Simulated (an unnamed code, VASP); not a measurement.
Two plane-wave programs on In4Bi3P

File POSCAR:

```
In4Bi3P
1.0
   -3.3340323380      3.3340323380      6.6471353730
    3.3340323380     -3.3340323380      6.6471353730
    3.3340323380      3.3340323380     -6.6471353730
P In Bi
1 4 3
Direct
    0.0000000000      0.0000000000      0.0000000000
    0.6554821475      0.6554821475      0.5447588137
    0.8892766662      0.3445178525      0.0000000000
    0.1107233338      0.1107233338      0.4552411863
    0.3445178525      0.8892766662      0.0000000000
    0.2500000000      0.7500000000      0.5000000000
    0.5000000000      0.5000000000      0.0000000000
    0.7500000000      0.2500000000      0.5000000000
```

File INCAR.step1:

```
SYSTEM = In4Bi3P
PREC = Accurate ; ENCUT = 550
ISMEAR = -1 ; SIGMA = 0.02
LREAL = .False. ; LASPH = .True.
NELM = 120 ; NBANDS = 61
GGA = PE ; ALGO = Normal
EDIFF = 1E-5 ; LWAVE = .True.
LCHARG = .False. ; GGA_COMPAT = .False.
```

File INCAR.step2:

```
SYSTEM = In4Bi3P
PREC = Accurate ; ENCUT = 550
EDIFF = 1E-6 ; ISMEAR = -1
SIGMA = 0.02 ; LREAL = .False.
LASPH = .True. ; NELM = 120
ALGO = Normal ; ISIF = 2
LWAVE = .False. ; LCHARG = .True.
METAGGA = R2SCAN ; LMIXTAU = .True.
LELF = .True. ; LVHAR = .True.
NBANDS = 61 ; ISTART = 1
GGA_COMPAT = .False.
```

KPOINTS

```
regular mesh
0
Gamma
  4 4 4
  0 0 0
```

Input for the unnamed code:

```yaml
crystal:
  lattice:
    - [-3.334032338, 3.334032338, 6.647135373]
    - [3.334032338, -3.334032338, 6.647135373]
    - [3.334032338, 3.334032338, -6.647135373]
  atoms:
    - { symbol: P, position: [0.0, 0.0, 0.0] }
    - { symbol: In, position: [0.6554821475, 0.6554821475, 0.5447588137] }
    - { symbol: Bi, position: [0.25, 0.75, 0.5] }
    - { symbol: In, position: [0.8892766662, 0.3445178525, 0.0] }
    - { symbol: Bi, position: [0.5, 0.5, 0.0] }
    - { symbol: In, position: [0.1107233338, 0.1107233338, 0.4552411863] }
    - { symbol: Bi, position: [0.75, 0.25, 0.5] }
    - { symbol: In, position: [0.3445178525, 0.8892766662, 0.0] }
kpoints:
  mp_grid: { grid: [4, 4, 4] }
hamiltonian:
  xc: r2scan
scf:
  occupations: { method: fermi_dirac, width: 0.02 }
  n_extra_bands: 6
output:
  forces: true
  stress: true
  eigenvalues: true
```

Alike in both runs: task single point; functional r2SCAN; k mesh 4 × 4 × 4; occupations fermi-dirac, width 0.02 eV; no spin polarisation.

```csv
,VASP,unnamed code
version,VASP 6.6.1,unnamed code
potentials or method,"VASP PAW PBE potentials, release 64 (P, In_d, Bi_d)","plane waves, PAW"
plane-wave cutoff (eV),550,500
valence electrons in the cell,102,102
```

|  | VASP | unnamed code | unnamed code less VASP |
| --- | --- | --- | --- |
| pressure (GPa) | -2.2 | -2.1 | +0.05 |
| rms of the force components (eV/Å) | 0.005 | 0.004 | -0.0010 |

VASP's potentials were made for PBE, not for r2SCAN.

Neither program's run includes spin-orbit coupling.

Time and hardware:

- unnamed code: 26 s of wall time on 2 threads of an Arm Neoverse V1, started by `dft run input.yaml --threads 2 --pin off --max-ram 3686MiB --backend cpu --events-out ev --progress --plain --runs-dir out`.

Each time is that of a single run on a shared host, so it is rough. A run may also have computed things that aren't shown. The unnamed code was a development build. These times show the scale of the cost.
